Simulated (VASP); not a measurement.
# Al33N32 (a cell with a defect) in VASP: single point with PBEsol

Aim: the single point of Al33N32 (a cell with a defect) with PBEsol.

Program: VASP 6.6.1. These are calculated values, not measurements. Logs are shortened: lines on timing, memory, paths and dates and some standing lists are left out, and cuts for length are marked.

## (1) The cell of the first run

The cell holds a defect, 65 atoms: a = 8.755 Å, b = 8.755 Å, c = 8.755 Å, α = 90.00°, β = 90.00°, γ = 90.00°.

## (2) Single point, PBEsol, collinear spin

The input, INCAR:

```
SYSTEM = Al33N32
PREC = Accurate
ENCUT = 520
EDIFF = 1E-7
ISMEAR = -1
SIGMA = 0.05
LREAL = Auto
LASPH = .True.
NELM = 150
ALGO = Normal
ISIF = 2
LWAVE = .False.
LCHARG = .False.
ISPIN = 2
MAGMOM = 0 0 0 0 0 0 0 0.077 0.077 0 0 0 0 0 0 0 0.077 0 0 0 0 0 0 0.077 0.077 0 0 0 0 0 0 0.077 0.077 0 0 0 0 0 0 0.077 0 0 0 0 0 0 0 0 0 0 0.077 0 0 0 0.077 0 0 0 0 0 0.077 0 0.077 0 0.077
LORBIT = 11
GGA = PS
NBANDS = 172
NELECT = 257.0
ISYM = 0
```

The input, KPOINTS:

```
Automatic mesh
0
Gamma
  1 1 1
  0.25 0.25 0.25
```

The input, POSCAR:

```
Al33N32
1.0
    8.7554440000      0.0000000000      0.0000000000
    0.0000000000      8.7554440000      0.0000000000
    0.0000000000      0.0000000000      8.7554440000
Al N
33 32
Direct
    0.0000960000      0.0031270000      0.9934570000
    0.9995430000      0.9989020000      0.4905070000
    0.9985340000      0.4982960000      0.9930030000
    0.0063740000      0.4989160000      0.4863920000
    0.4931820000      0.0006710000      0.9963940000
    0.5003870000      0.0022980000      0.4884460000
    0.4906680000      0.4843850000      0.0125220000
    0.5022850000      0.4978950000      0.4930770000
    0.6176300000      0.6330070000      0.8283140000
    0.2468240000      0.2497680000      0.9932480000
    0.2506960000      0.2500820000      0.4904090000
    0.2490840000      0.7565470000      0.9964190000
    0.2476880000      0.7494260000      0.4883600000
    0.7514990000      0.2511990000      0.9930520000
    0.7509000000      0.2434410000      0.4862080000
    0.7660130000      0.7595080000      0.0128190000
    0.7517330000      0.7473380000      0.4932000000
    0.2488770000      0.0009140000      0.2454420000
    0.2404260000      0.0091000000      0.7436160000
    0.2484690000      0.5002630000      0.2447550000
    0.2522730000      0.4978120000      0.7405310000
    0.7494400000      0.0013070000      0.2449450000
    0.7519860000      0.9975650000      0.7405510000
    0.7526580000      0.4972660000      0.2430710000
    0.7794000000      0.4692860000      0.7233830000
    0.0007630000      0.2490590000      0.2420690000
    0.0055240000      0.2442520000      0.7418000000
    0.0035470000      0.7496160000      0.2455090000
    0.9965210000      0.7506690000      0.7405620000
    0.5001510000      0.2462670000      0.2452290000
    0.4988750000      0.2530780000      0.7404220000
    0.4992010000      0.7507140000      0.2451530000
    0.4376540000      0.8118610000      0.7707360000
    0.1255100000      0.1247970000      0.1171420000
    0.1241130000      0.1257490000      0.6139440000
    0.1253960000      0.6252830000      0.1145530000
    0.1255570000      0.6249080000      0.6197520000
    0.6248620000      0.1244900000      0.1144800000
    0.6254650000      0.1248510000      0.6197350000
    0.6257570000      0.6247370000      0.1105500000
    0.3687520000      0.3678490000      0.1255240000
    0.3755020000      0.3754310000      0.6159330000
    0.3747090000      0.8752660000      0.1241090000
    0.3610090000      0.8891580000      0.6023650000
    0.8755710000      0.3745190000      0.1173310000
    0.8919400000      0.3581140000      0.6018310000
    0.8824530000      0.8816200000      0.1260600000
    0.8745330000      0.8744540000      0.6160330000
    0.3755650000      0.1258810000      0.3669800000
    0.3757110000      0.1309790000      0.8672970000
    0.3772830000      0.6235440000      0.3685890000
    0.3902950000      0.6225980000      0.8683830000
    0.8760850000      0.1229740000      0.3646350000
    0.8730370000      0.1255880000      0.8668600000
    0.8765450000      0.6238400000      0.3660840000
    0.8601310000      0.6220550000      0.8647620000
    0.1271100000      0.3740460000      0.3646190000
    0.1245960000      0.3770690000      0.8668200000
    0.1242970000      0.8746070000      0.3671120000
    0.1189160000      0.8742720000      0.8675430000
    0.6264070000      0.3734760000      0.3659260000
    0.6277010000      0.3897580000      0.8650210000
    0.6265970000      0.8729150000      0.3688370000
    0.6275010000      0.8598380000      0.8679110000
    0.6410630000      0.6086530000      0.6200200000
```

Potentials or basis: VASP PAW PBE potentials, release 64 (Al, N).

Command:

```bash
cat potpaw_PBE.64/Al/POTCAR potpaw_PBE.64/N/POTCAR > POTCAR
mpirun -np 1 vasp_std > vasp.out
```

OUTCAR:

```text
SYSTEM = Al33N32
   PREC = Accurate
   ENCUT = 520
   EDIFF = 1E-7
   ISMEAR = -1
   LREAL = Auto
   LASPH = .True.
   NELM = 150
   ISIF = 2
   ISPIN = 2
   LORBIT = 11
   GGA = PS
   NELECT = 257.0
   ISYM = 0

 ion  position               nearest neighbor table
   1  0.000  0.003  0.993-  34 1.87  47 1.88  60 1.89  54 1.90  16 2.96  19 3.04  27 3.05  10 3.05
                            26 3.06  12 3.07  14 3.07  18 3.10  23 3.10  22 3.11  29 3.13  28 3.13
   2  1.000  0.999  0.491-  59 1.88  53 1.89  35 1.89  48 1.90  15 3.05  28 3.06  19 3.06  18 3.06
                            22 3.07  27 3.08  23 3.08  13 3.08  29 3.09  26 3.09  17 3.09  11 3.11
   3  0.999  0.498  0.993-  45 1.88  58 1.89  36 1.90  56 1.98  25 3.05  14 3.06  16 3.07  24 3.07
                            10 3.08  26 3.09  20 3.11  28 3.12  29 3.13  27 3.13  21 3.13  12 3.15
   4  0.006  0.499  0.486-  57 1.86  46 1.88  55 1.90  37 1.92  25 2.88  20 2.99  28 3.04  13 3.05
                            11 3.05  26 3.06  24 3.08  21 3.10  17 3.12  29 3.13  27 3.16  15 3.16
   5  0.493  0.001  0.996-  43 1.88  38 1.89  50 1.91  64 2.04  33 2.62  12 3.02  18 3.05  30 3.06
                            10 3.07  32 3.09  22 3.13  19 3.13  31 3.15  14 3.15  23 3.19  16 3.19
   6  0.500  0.002  0.488-  44 1.86  49 1.87  63 1.90  39 1.92  30 3.02  33 3.03  15 3.04  22 3.05
                            18 3.06  32 3.06  11 3.08  31 3.11  23 3.12  13 3.13  17 3.13  19 3.19
   7  0.491  0.484  0.013-  41 1.78  40 1.91  62 1.95  52 1.96   9 2.35  30 2.92  20 2.94  10 2.97
                            24 3.06  14 3.07  32 3.10  31 3.13  21 3.17  12 3.19
   8  0.502  0.498  0.493-  42 1.88  51 1.90  61 1.90  65 1.91  31 3.05  21 3.08  17 3.09  11 3.09
                            30 3.09  24 3.10  32 3.10  20 3.11  15 3.12  13 3.13  25 3.16   9 3.32
   9  0.618  0.633  0.828-  65 1.85  64 2.02  52 2.02  56 2.15  62 2.16  25 2.21  33 2.28  16 2.35
                             7 2.35  40 2.47  17 3.32   8 3.32
  10  0.247  0.250  0.993-  34 1.87  41 1.88  50 1.89  58 1.90   7 2.97  19 3.04  27 3.05   1 3.05
                            26 3.06   5 3.07   3 3.08  21 3.10  18 3.10  20 3.11  31 3.13  30 3.13
  11  0.251  0.250  0.490-  49 1.88  57 1.89  35 1.89  42 1.90   4 3.05  18 3.06  19 3.06  30 3.06
                            20 3.07  27 3.07   6 3.08  21 3.08  31 3.08  26 3.08   8 3.09   2 3.11
  12  0.249  0.757  0.996-  43 1.88  36 1.89  60 1.91  52 2.04  33 2.62   5 3.02  18 3.05  28 3.06
                             1 3.07  32 3.09  20 3.12  19 3.13  29 3.15   3 3.15  21 3.19   7 3.19
  13  0.248  0.749  0.488-  44 1.86  59 1.87  51 1.90  37 1.91  28 3.01  33 3.03   4 3.05  20 3.05
                            18 3.06  32 3.06   2 3.08  29 3.12  21 3.12   6 3.13   8 3.13  19 3.19
  14  0.751  0.251  0.993-  45 1.88  54 1.89  38 1.89  62 1.98  25 3.05   3 3.06   7 3.07  24 3.07
                             1 3.07  26 3.08  22 3.11  30 3.12  31 3.13  27 3.13  23 3.13   5 3.15
  15  0.751  0.243  0.486-  53 1.86  46 1.89  61 1.90  39 1.91  25 2.88  22 2.99   6 3.04  30 3.05
                             2 3.05  26 3.06  24 3.08  23 3.10   8 3.12  31 3.14  27 3.16   4 3.16
  16  0.766  0.760  0.013-  47 1.78  40 1.91  56 1.95  64 1.96   9 2.35  28 2.91  22 2.94   1 2.96
                            24 3.06   3 3.07  32 3.10  29 3.12  23 3.17   5 3.19
  17  0.752  0.747  0.493-  48 1.88  63 1.90  55 1.90  65 1.91  29 3.05  23 3.08   8 3.09   2 3.09
                            28 3.09  24 3.10  32 3.10  22 3.11   4 3.12   6 3.13  25 3.17   9 3.32
  18  0.249  0.001  0.245-  59 1.88  43 1.88  49 1.89  34 1.90   5 3.05  12 3.05  11 3.06   2 3.06
[... 49 lines left out ...]
  52  0.390  0.623  0.868-  33 1.91   7 1.96  21 1.98   9 2.02  12 2.04
[... 849 lines left out ...]
  band No.  band energies     occupation
      1      -9.0441      1.00000
      2      -8.4143      1.00000
      3      -8.2398      1.00000
      4      -8.1258      1.00000
      5      -7.8259      1.00000
      6      -7.7104      1.00000
[... 561 lines left out ...]
    139      11.7107      0.00000
    140      11.7684      0.00000
 [bands above 140 left out]

------------------------ aborting loop because EDIFF is reached ----------------------------------------

  FORCE on cell =-STRESS in cart. coord.  units (eV):
  Direction    XX          YY          ZZ          XY          YZ          ZX
  --------------------------------------------------------------------------------------
  -------------------------------------------------------------------------------------
  Total       -6.5541868     -6.4891549     -5.2638900     -7.6433346      2.3555573     -3.1848849
  in kB      -15.6456954    -15.4904560    -12.5655894    -18.2456328      5.6230212     -7.6027342
  external PRESSURE =     -14.5672469 kB  Pullay stress =       0.0000000 kB

 VOLUME and BASIS-vectors are now :
 -----------------------------------------------------------------------------
  energy-cutoff  :      520.00
  volume of cell :      671.17
      direct lattice vectors                 reciprocal lattice vectors
     8.755444000  0.000000000  0.000000000     0.114214653  0.000000000  0.000000000
     0.000000000  8.755444000  0.000000000     0.000000000  0.114214653  0.000000000
     0.000000000  0.000000000  8.755444000     0.000000000  0.000000000  0.114214653

 POSITION                                       TOTAL-FORCE (eV/Angst)
 -----------------------------------------------------------------------------------
      0.00084      0.02738      8.69816         0.019594      0.019442      0.025961
      8.75144      8.74583      4.29461         0.018084      0.015549      0.012414
      8.74261      4.36280      8.69418         0.028096      0.028233      0.019326
      0.05581      4.36823      4.25858         0.017603      0.032309      0.024922
      4.31803      0.00587      8.72387         0.015763      0.005569     -0.004400
      4.38111      0.02012      4.27656         0.023571      0.017240      0.019678
[... 57 lines left out ...]
      5.49405      7.52826      7.59895         0.014663      0.016346      0.026777
      5.61279      5.32903      5.42855         0.000774     -0.017756     -0.040722
 -----------------------------------------------------------------------------------
    total drift:                               -0.000972     -0.002094      0.016233

  FREE ENERGIE OF THE ION-ELECTRON SYSTEM (eV)
  ---------------------------------------------------
  free  energy   TOTEN  =      -513.0213357853 eV

  energy  without entropy=     -513.0202049196  energy(sigma->0) =     -513.02077035

 total charge

# of ion       s       p       d       tot
------------------------------------------
    1        0.368   0.447   0.000   0.815
    2        0.366   0.443   0.000   0.809
    3        0.364   0.432   0.000   0.796
    4        0.368   0.447   0.000   0.815
    5        0.361   0.427   0.000   0.788
    6        0.367   0.446   0.000   0.813
[... 57 lines left out ...]
   64        1.218   2.574   0.000   3.792
   65        1.220   2.597   0.000   3.816
--------------------------------------------------
tot         51.212  98.334   0.000 149.546

 magnetization (x)

# of ion       s       p       d       tot
------------------------------------------
    1        0.001   0.003   0.000   0.004
    2        0.000   0.001   0.000   0.001
    3        0.000   0.001   0.000   0.001
    4        0.000   0.000   0.000   0.001
    5        0.000   0.007   0.000   0.007
    6        0.000   0.002   0.000   0.002
[... 57 lines left out ...]
   64        0.004   0.012   0.000   0.016
   65        0.001   0.000   0.000   0.001
--------------------------------------------------
tot          0.082   0.224   0.000   0.307
```

Wall time 43 min (1 thread of Oxide Virtual Turin-like, shared host); peak memory 1.2 GiB.

Results:

```yaml
Free_energy: -513.0213 eV
Largest_force: 0.073 eV/Å
Net_moment: 1.00 μB per cell
Site_moments: Al +0.00, +0.01, +0.10 (each value once); N +0.00, +0.02, -0.00 (each value once) μB
Valence_electrons_inside_the_program's_atomic_spheres: Al 0.81, 0.80, 0.79, 0.84, 0.82, 0.87, 0.83, 0.90 (each value once); N 3.84, 3.87, 3.82, 3.81, 3.79, 3.88, 3.85, 3.89, 3.86, 3.83, 3.78 (each value once)
```

Forces in eV/Å, atoms in the order of the input:
```
Al   0.020  0.019  0.026
Al   0.018  0.016  0.012
Al   0.028  0.028  0.019
Al   0.018  0.032  0.025
Al   0.016  0.006 -0.004
Al   0.024  0.017  0.020
Al   0.021  0.017  0.006
Al   0.019  0.019  0.003
Al  -0.009  0.034  0.019
Al   0.028  0.021  0.031
Al   0.030  0.019  0.018
Al   0.026  0.018  0.019
Al   0.023  0.028  0.021
Al   0.001  0.012  0.033
Al   0.014  0.019  0.023
Al  -0.017  0.000 -0.021
Al   0.015  0.024  0.024
Al   0.022  0.024  0.028
Al   0.033  0.007  0.036
Al   0.035  0.029  0.018
Al   0.018  0.035  0.027
Al   0.019  0.030  0.029
Al  -0.006  0.014  0.024
Al   0.000  0.027  0.024
Al   0.003  0.059  0.018
Al   0.027  0.014  0.022
Al   0.037  0.013  0.030
Al   0.031  0.026  0.026
Al   0.029  0.011  0.024
Al   0.029  0.033  0.021
Al   0.029  0.009  0.032
Al   0.027  0.014  0.023
Al   0.010  0.013  0.049
N   -0.027 -0.024 -0.020
N   -0.011 -0.011 -0.035
N   -0.020 -0.029 -0.018
N   -0.032 -0.032 -0.019
N   -0.019 -0.017 -0.014
N   -0.030 -0.022 -0.020
N   -0.020 -0.024 -0.006
N   -0.032 -0.023  0.013
N   -0.026 -0.013 -0.023
N   -0.009 -0.011 -0.019
N   -0.046 -0.003 -0.057
N   -0.017 -0.025 -0.038
N    0.009 -0.044 -0.021
N   -0.021 -0.024 -0.034
N   -0.025 -0.019 -0.024
N   -0.026 -0.018 -0.012
N    0.005 -0.016 -0.019
N   -0.026 -0.035 -0.017
N   -0.040 -0.039 -0.032
N   -0.012 -0.022 -0.025
N   -0.012  0.001 -0.032
N   -0.017 -0.035 -0.021
N    0.003 -0.009  0.000
N   -0.023 -0.027 -0.018
N   -0.050 -0.022 -0.035
N   -0.028 -0.027 -0.025
N   -0.025 -0.047 -0.044
N   -0.032 -0.009 -0.023
N   -0.001 -0.040 -0.022
N   -0.021 -0.023 -0.029
N    0.015  0.016  0.027
N    0.001 -0.018 -0.041
```

Caveat: the cell carries a net charge on a neutralising background, which shifts energy and pressure; the cell is charged against a uniform background, so pressure and absolute levels hang on convention; the PAW data sets were made with another functional, which shifts forces and pressure a little.
